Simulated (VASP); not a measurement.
# MgS (rocksalt type) (Fm-3m) in VASP: electric field gradients with LDA

Aim: the electric field gradients of MgS (rocksalt type) with LDA.

Everything below comes from runs of VASP 6.6.1. Logs are shortened: lines on timing, memory, paths and dates and some standing lists are left out, and cuts for length are marked.

**1. The cell of the first run**

The structure is cubic, space group Fm-3m (No. 225). Conventional cell: a = 5.229 Å, b = 5.229 Å, c = 5.229 Å, α = 90.00°, β = 90.00°, γ = 90.00°. Mg (site symmetry m-3m) has 6 S at 2.61 Å within 3.4 Å. S (site symmetry m-3m) has 6 Mg at 2.61 Å within 3.4 Å.

**2. Electric field gradients, LDA**

INCAR

```
SYSTEM = MgS
PREC     = Accurate       ! precision mode
ENCUT    = 520            ! plane-wave cutoff, eV
EDIFF    = 1E-8           ! SCF threshold, eV
ISMEAR   = -1             ! smearing method
SIGMA    = 0.03           ! smearing width, eV
LREAL    = .FALSE.        ! projectors in reciprocal space
LASPH    = .TRUE.         ! aspherical terms in the spheres
NELM     = 120            ! most SCF steps
ALGO     = Normal         ! electronic algorithm
ISIF     = 2              ! what is computed and relaxed
LWAVE    = .FALSE.        ! write WAVECAR
LCHARG   = .FALSE.        ! write CHGCAR
GGA      = CA             ! functional
LEFG     = .TRUE.       
NBANDS   = 11             ! bands
GGA_COMPAT= .FALSE.
```

KPOINTS

```
Automatic mesh
0
G
  14 14 14
  0 0 0
```

POSCAR

```
MgS
1.0
    0.0000000000      2.6144408669      2.6144408669
    2.6144408669      0.0000000000      2.6144408669
    2.6144408669      2.6144408669      0.0000000000
Mg S
1 1
Direct
    0.0000000000      0.0000000000      0.0000000000
    0.5000000000      0.5000000000      0.5000000000
```

Potentials or basis: VASP PAW LDA potentials, release 64 (Mg, S).

On the command line:

```
$ cat potpaw_LDA.64/Mg/POTCAR potpaw_LDA.64/S/POTCAR > POTCAR
$ mpirun -np 1 vasp_std > vasp.out
```

OUTCAR:

```text
SYSTEM = MgS
   PREC = Accurate
   ENCUT = 520
   EDIFF = 1E-8
   ISMEAR = -1
   LREAL = .FALSE.
   LASPH = .TRUE.
   NELM = 120
   ISIF = 2
   GGA = CA

 ion  position               nearest neighbor table
   1  0.000  0.000  0.000-   2 2.61   2 2.61   2 2.61   2 2.61   2 2.61   2 2.61
   2  0.500  0.500  0.500-   1 2.61   1 2.61   1 2.61   1 2.61   1 2.61   1 2.61

  LATTYP: Found a face centered cubic cell.
 ALAT       =     5.2288817338

  Lattice vectors:

 A1 = (   0.0000000000,   2.6144408669,   2.6144408669)
 A2 = (   2.6144408669,   0.0000000000,   2.6144408669)
 A3 = (   2.6144408669,   2.6144408669,   0.0000000000)

Analysis of symmetry for initial positions (statically):
=====================================================================
 Subroutine PRICEL returns:
 Original cell was already a primitive cell.

 Routine SETGRP: Setting up the symmetry group for a
 face centered cubic supercell.

 Subroutine GETGRP returns: Found 48 space group operations
 (whereof 48 operations were pure point group operations)
 out of a pool of 48 trial point group operations.

The static configuration has the point symmetry O_h .

Analysis of symmetry for dynamics (positions and initial velocities):
=====================================================================
 Subroutine PRICEL returns:
 Original cell was already a primitive cell.

 Routine SETGRP: Setting up the symmetry group for a
 face centered cubic supercell.

 Subroutine GETGRP returns: Found 48 space group operations
 (whereof 48 operations were pure point group operations)
 out of a pool of 48 trial point group operations.

The dynamic configuration has the point symmetry O_h .

 Subroutine INISYM returns: Found 48 space group operations
 (whereof 48 operations are pure point group operations),
 and found     1 'primitive' translations

----------------------------------------------------------------------------------------

                                     Primitive cell

  volume of cell :      35.7410

  direct lattice vectors                    reciprocal lattice vectors
     0.000000000  2.614440867  2.614440867    -0.191245481  0.191245481  0.191245481
     2.614440867  0.000000000  2.614440867     0.191245481 -0.191245481  0.191245481
     2.614440867  2.614440867  0.000000000     0.191245481  0.191245481 -0.191245481

  length of vectors
     3.697377732  3.697377732  3.697377732     0.331246889  0.331246889  0.331246889

  position of ions in fractional coordinates (direct lattice)
     0.000000000  0.000000000  0.000000000
     0.500000000  0.500000000  0.500000000

  ion indices of the primitive-cell ions
   primitive index   ion index
                 1           1
                 2           2

----------------------------------------------------------------------------------------

 KPOINTS: Automatic mesh

Automatic generation of k-mesh.
 Grid dimensions read from file:
 generate k-points for:   14   14   14

 Generating k-lattice:

  Cartesian coordinates                     Fractional coordinates (reciprocal lattice)
    -0.013660391  0.013660391  0.013660391     0.071428571  0.000000000  0.000000000
     0.013660391 -0.013660391  0.013660391     0.000000000  0.071428571  0.000000000
     0.013660391  0.013660391 -0.013660391     0.000000000  0.000000000  0.071428571

  Length of vectors
     0.023660492  0.023660492  0.023660492

  Shift w.r.t. Gamma in fractional coordinates (k-lattice)
     0.000000000  0.000000000  0.000000000

 Subroutine IBZKPT returns following result:
 ===========================================

 Found    104 irreducible k-points:

 Following reciprocal coordinates:
            Coordinates               Weight
  0.000000  0.000000  0.000000      1.000000
  0.071429  0.000000  0.000000      8.000000
  0.142857  0.000000  0.000000      8.000000
  0.214286  0.000000  0.000000      8.000000
  0.285714  0.000000  0.000000      8.000000
  0.357143  0.000000  0.000000      8.000000
[... 16 lines left out ...]
  0.214286  0.142857  0.000000     24.000000
  0.285714  0.142857  0.000000     24.000000
 [... further k-points ...]
   k-points           NKPTS =    104   k-points in BZ     NKDIM =    104   number of bands    NBANDS=     11
   number of dos      NEDOS =    301   number of ions     NIONS =      2
   total plane-waves  NPLWV =  21952
   dimension x,y,z NGX =    28 NGY =   28 NGZ =   28
   dimension x,y,z NGXF=    56 NGYF=   56 NGZF=   56
   ions per type =               1   1
   NGX,Y,Z   is equivalent  to a cutoff of  12.59, 12.59, 12.59 a.u.
   NGXF,Y,Z  is equivalent  to a cutoff of  25.18, 25.18, 25.18 a.u.
 SYSTEM =  MgS
   PREC   = accura    normal or accurate (medium, high low for compatibility)
   ISTART =      0    job   : 0-new  1-cont  2-samecut
   ICHARG =      2    charge: 1-file 2-atom 10-const
   ISPIN  =      1    spin polarized calculation?
   LNONCOLLINEAR =      F non collinear calculations
   LSORBIT =      F    spin-orbit coupling
   LASPH  =      T    aspherical Exc in radial PAW
   ENCUT  =  520.0 eV  38.22 Ry    6.18 a.u.   6.87  6.87  6.87*2*pi/ulx,y,z
   NELM   =    120;   NELMIN=  2; NELMDL= -5     # of ELM steps
   EDIFF  = 0.1E-07   stopping-criterion for ELM
   LREAL  =      F    real-space projection
   EDIFFG = 0.1E-06   stopping-criterion for IOM
   NSW    =      0    number of steps for IOM
   IBRION =     -1    ionic relax: 0-MD 1-quasi-New 2-CG
   NFREE  =      0    steps in history (QN), initial steepest desc. (CG)
   ISIF   =      2    stress and relaxation
   ISYM   =      2    0-nonsym 1-usesym 2-fastsym
   POTIM  = 0.5000    time-step for ionic-motion
   TEBEG  =    0.0;   TEEND  =   0.0 temperature during run
   PSTRESS=    0.0 pullay stress
   NELECT =       8.0000    total number of electrons
   NUPDOWN=      -1.0000    fix difference up-down
   EMIN   =  10.00;   EMAX   =-10.00  energy-range for DOS
   EFERMI =   0.00;   METHOD = LEGACY
   ISMEAR =    -1;   SIGMA  =   0.03  broadening in eV -4-tet -1-fermi 0-gaus
   EFERMI_NEDOS =   21; number of points for ismear=-14 and -15
   IALGO  =     38    algorithm
   IMIX   =      4    mixing-type and parameters
     AMIX     =   0.40;   BMIX     =  1.00
     AMIX_MAG =   1.60;   BMIX_MAG =  1.00
  volume/ion in A,a.u.               =      17.87       120.60
  Fermi-wavevector in a.u.,A,eV,Ry     =   0.993992  1.878372 13.442816  0.988019
  Thomas-Fermi vector in A             =   2.125912
   LORBIT       =      0    0 simple, 1 ext, 2 COOP (PROOUT), +10 PAW based schemes
   GGA     = CA    functional components
   LHFCALC =     F    Hartree Fock is set to
   AEXX    =    0.0000 exact exchange contribution
   IVDW    =     0    specifies the selected vdW correction
   LEPSILON=     F    determine dielectric tensor
   LRPA    =     F    only Hartree local field effects (RPA)
 non-spin polarized calculation
  energy-cutoff  :      520.00
  volume of cell :       35.74
 maximum number of plane-waves:       982
   NGX = 13   NGY = 13   NGZ = 13

 number of electron       8.0000000 magnetization

 Free energy of the ion-electron system (eV)
  ---------------------------------------------------
  ext. energy  EPLUGINS =         0.00000000
  ---------------------------------------------------
  free energy    TOTEN  =        -9.55757528 eV

  energy without entropy =       -9.55757528  energy(sigma->0) =       -9.55757528

 E-fermi :   4.0957     XC(G=0):  -9.9277

 val. band max:        3.4489144276   @ k =   0.0000   0.0000   0.0000
 cond. band min:       5.9760322251   @ k =   0.5000   0.5000   0.0000
 fundamental gap:      2.5271177975
 Fermi energy:         4.0956998417

 k-point     1 :       0.0000    0.0000    0.0000
  band No.  band energies     occupation
      1      -9.1081      2.00000
      2       3.4489      2.00000
      3       3.4489      2.00000
      4       3.4489      2.00000
      5       6.8270      0.00000
      6      11.2956      0.00000
      7      11.2956      0.00000
      8      11.2956      0.00000
      9      13.6986      0.00000
     10      13.6986      0.00000
     11      15.7679      0.00000
[... 309 lines left out ...]
 k-point    24 :       0.2857    0.1429    0.0000
  band No.  band energies     occupation
      1      -8.4503      2.00000
      2       0.7304      2.00000
      3       2.7212      2.00000
      4       2.7232      2.00000
      5       8.7034      0.00000
      6      10.0226      0.00000
      7      10.5370      0.00000
      8      12.1132      0.00000
      9      13.5182      0.00000
     10      14.8372      0.00000
     11      16.5601      0.00000

 [... further k-points ...]

------------------------ aborting loop because EDIFF is reached ----------------------------------------

  FORCE on cell =-STRESS in cart. coord.  units (eV):
  Direction    XX          YY          ZZ          XY          YZ          ZX
  --------------------------------------------------------------------------------------
  -------------------------------------------------------------------------------------
  Total       -1.0761321     -1.0761321     -1.0761321      0.0000000      0.0000000      0.0000000
  in kB      -48.2402663    -48.2402663    -48.2402663      0.0000000      0.0000000      0.0000000
  external PRESSURE =     -48.2402663 kB  Pullay stress =       0.0000000 kB

 VOLUME and BASIS-vectors are now :
 -----------------------------------------------------------------------------
  energy-cutoff  :      520.00
  volume of cell :       35.74
      direct lattice vectors                 reciprocal lattice vectors
     0.000000000  2.614440867  2.614440867    -0.191245481  0.191245481  0.191245481
     2.614440867  0.000000000  2.614440867     0.191245481 -0.191245481  0.191245481
     2.614440867  2.614440867  0.000000000     0.191245481  0.191245481 -0.191245481

 POSITION                                       TOTAL-FORCE (eV/Angst)
 -----------------------------------------------------------------------------------
      0.00000      0.00000      0.00000        -0.000000     -0.000000      0.000000
      2.61444      2.61444      2.61444         0.000000      0.000000     -0.000000
 -----------------------------------------------------------------------------------
    total drift:                                0.000000      0.000000      0.000000

  FREE ENERGIE OF THE ION-ELECTRON SYSTEM (eV)
  ---------------------------------------------------
  free  energy   TOTEN  =        -9.5575752822 eV

  energy  without entropy=       -9.5575752822  energy(sigma->0) =       -9.55757528

 Electric field gradients (V/A^2)
---------------------------------------------------------------------
 ion       V_xx      V_yy      V_zz      V_xy      V_xz      V_yz
---------------------------------------------------------------------
   1       0.000    -0.000     0.000     0.000     0.000     0.000
   2      -0.000     0.000    -0.000    -0.000    -0.000    -0.000
---------------------------------------------------------------------

 Electric field gradients after diagonalization (V/A^2)
 (convention: |V_zz| > |V_xx| > |V_yy|)
----------------------------------------------------------------------
 ion       V_xx      V_yy      V_zz     asymmetry (V_yy - V_xx)/ V_zz
----------------------------------------------------------------------
   1      -0.000    -0.000     0.000       0.000
   2       0.000     0.000    -0.001       0.000
----------------------------------------------------------------------

           NMR quadrupolar parameters

 Cq : quadrupolar parameter    Cq=e*Q*V_zz/h
 eta: asymmetry parameters     (V_yy - V_xx)/ V_zz
 Q  : nuclear electric quadrupole moment in mb (millibarn)
----------------------------------------------------------------------
 ion       Cq(MHz)       eta       Q (mb)
----------------------------------------------------------------------
   1       0.000       0.000       1.000
   2      -0.000       0.000       1.000
----------------------------------------------------------------------
```

It took 29 s on 1 thread of Intel Xeon 8481C, shared host; peak memory 0.17 GiB.

Results:

```
Free energy                             : -9.5576 eV
Pressure                                : -4.8 GPa
Band gap on the k mesh                  : 2.53 eV (least direct gap 3.38 eV)
Largest electric field gradient by atom : under 0.05 V/Å² on every atom
```

Levels at points of the mesh, in eV from the valence-band top:
```
           k point  band 2  band 3  band 4  band 5  band 6  band 7
(0.00, 0.00, 0.00)    0.00    0.00    0.00    3.38    7.85    7.85
(0.50, 0.00, 0.00)   -4.83   -0.58   -0.58    4.35    6.72    6.72
(0.50, 0.50, 0.00)   -4.18   -1.68   -1.68    2.53    4.30   11.65
```

Caveat: the cell stands under tension.
